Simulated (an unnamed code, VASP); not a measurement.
# One calculation of SiS2, two programs

INCAR

```
PREC = Accurate ; ENCUT = 500
EDIFF = 1E-6 ; ISMEAR = 0
SIGMA = 0.01 ; LREAL = False
LASPH = True ; NELM = 120
ALGO = Normal ; ISIF = 2
LWAVE = False ; LCHARG = True
LELF = True ; LVHAR = True
NBANDS = 25 ; GGA_COMPAT = False
```

KPOINTS

```
regular mesh
0
Gamma
  6 6 6
```

The input POSCAR:

```
SiS2
1.0
   -2.7796146958      2.7796146958      4.3369798791
    2.7796146958     -2.7796146958      4.3369798791
    2.7796146958      2.7796146958     -4.3369798791
S Si
4 2
Direct
    0.6579888700      0.6250000000      0.5329888700
    0.3750000000      0.9079888700      0.0329888700
    0.8750000000      0.3420111300      0.9670111300
    0.0920111300      0.1250000000      0.4670111300
    0.0000000000      0.0000000000      0.0000000000
    0.7500000000      0.2500000000      0.5000000000
```

File input.yaml:

```yaml
crystal:
  lattice:
    - [-2.7796146958, 2.7796146958, 4.3369798791]
    - [2.7796146958, -2.7796146958, 4.3369798791]
    - [2.7796146958, 2.7796146958, -4.3369798791]
  atoms:
    - { symbol: S, position: [0.65798887, 0.625, 0.53298887] }
    - { symbol: S, position: [0.375, 0.90798887, 0.03298887] }
    - { symbol: S, position: [0.875, 0.34201113, 0.96701113] }
    - { symbol: S, position: [0.09201113, 0.125, 0.46701113] }
    - { symbol: Si, position: [0.0, 0.0, 0.0] }
    - { symbol: Si, position: [0.75, 0.25, 0.5] }
kpoints:
  mp_grid: { grid: [6, 6, 6] }
  band_path:
    path:
      - [0.0, 0.0, 0.0]
      - [0.0, 0.0, 0.5]
      - [0.25, 0.25, 0.25]
      - [0.0, 0.5, 0.0]
      - [0.5, 0.5, -0.5]
      - [0.3526914751, 0.6473085249, -0.3526914751]
      - [-0.3526914751, 0.3526914751, 0.3526914751]
      - [-0.2053829502, 0.2053829502, 0.5]
      - [0.5, 0.5, -0.2053829502]
      - [0.338542, -0.338542, 0.338542]
    npoints: 1
hamiltonian:
  xc: lda
scf:
  occupations: { method: fixed }
  n_extra_bands: 5
output:
  forces: true
  stress: true
  eigenvalues: true
  write_density: true
  write_potential: true
  elf: true
  volumetric_format: npy
```

Alike in both runs: functional LDA; k mesh 6 × 6 × 6; no spin polarisation.

|  | VASP | unnamed code |
| --- | --- | --- |
| version | VASP 6.6.1 | unnamed code |
| potentials or method | VASP PAW LDA potentials, release 64 (S, Si) | unnamed-code PAW |
| plane-wave cutoff (eV) | 500 | 420 |
| occupations | gaussian, width 0.01 eV | fixed |
| valence electrons in the cell | 32 | 32 |
| task | single point | band structure |

```tsv
	VASP	unnamed code	unnamed code less VASP
gap on the k mesh at the Fermi level (eV)	3.01	3.00	-0.012
least direct gap on the mesh (eV)	3.16	3.16	-0.007
pressure (GPa)	-1.8	-1.6	+0.18
traceless stress, the component that is largest in VASP (GPa)	-0.23	-0.28	-0.044
rms of the force components (eV/Å)	0.017	0.028	+0.0106
```

LDA's correlation is that of Perdew and Zunger in VASP and of Perdew and Wang (1992) in the unnamed code. Atom by atom the forces differ by 0.011 eV/Å (rms over components).

Time and hardware:

|  | VASP | unnamed code |
| --- | --- | --- |
| wall time | not given | 4.2 s |
| run on | 1 core | 2 threads |
| processor | Intel Xeon 8259CL | AMD EPYC 7R13 (Zen 3) |
| launch command | `mpirun -np 1 vasp_std > vasp.out` | `dft run input.yaml --threads 2 --pin off --max-ram 29491MiB --backend cpu --events-out ev --progress --plain --runs-dir out` |

Each run was timed once on a shared host, so it is rough. A time includes anything else that the run computed. The unnamed code was a development build.
